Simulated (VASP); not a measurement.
A run of VASP 6.6.1:

INCAR

```
SYSTEM = HgPd
ALGO = Normal
EDIFF = 1E-8
ENCUT = 520
GGA = PS
ISIF = 2
ISMEAR = -1
LASPH = .True.
LCHARG = .False.
LEFG = .True.
LREAL = .False.
LWAVE = .False.
NBANDS = 18
NELM = 80
PREC = Accurate
SIGMA = 0.05
```

The input KPOINTS:

```
k-points
0
Gamma
  11 11 9
  0 0 0
```

The input POSCAR:

```
HgPd
1.0
    3.0299525574      0.0000000000      0.0000000000
    0.0000000000      3.0299525574      0.0000000000
    0.0000000000      0.0000000000      3.6920000000
Hg Pd
1 1
Direct
    0.0000000000      0.0000000000      0.0000000000
    0.5000000000      0.5000000000      0.5000000000
```

Potentials or basis: VASP PAW PBE potentials, release 64 (Hg, Pd).

Launch:

```bash
$ cat potpaw_PBE.64/Hg/POTCAR potpaw_PBE.64/Pd/POTCAR > POTCAR
$ mpirun -np 1 vasp_std > vasp.out
```

Hardware: 1 thread of AMD EPYC 9R45 96-Core Processor (Zen 5) (shared host).

Q: Estimate the wall time of this run.

A: Wall time 24 s on 1 thread of AMD EPYC 9R45 96-Core Processor (Zen 5) (shared host), peak memory 0.16 GiB. Counts: scf iterations 14, k points 105.
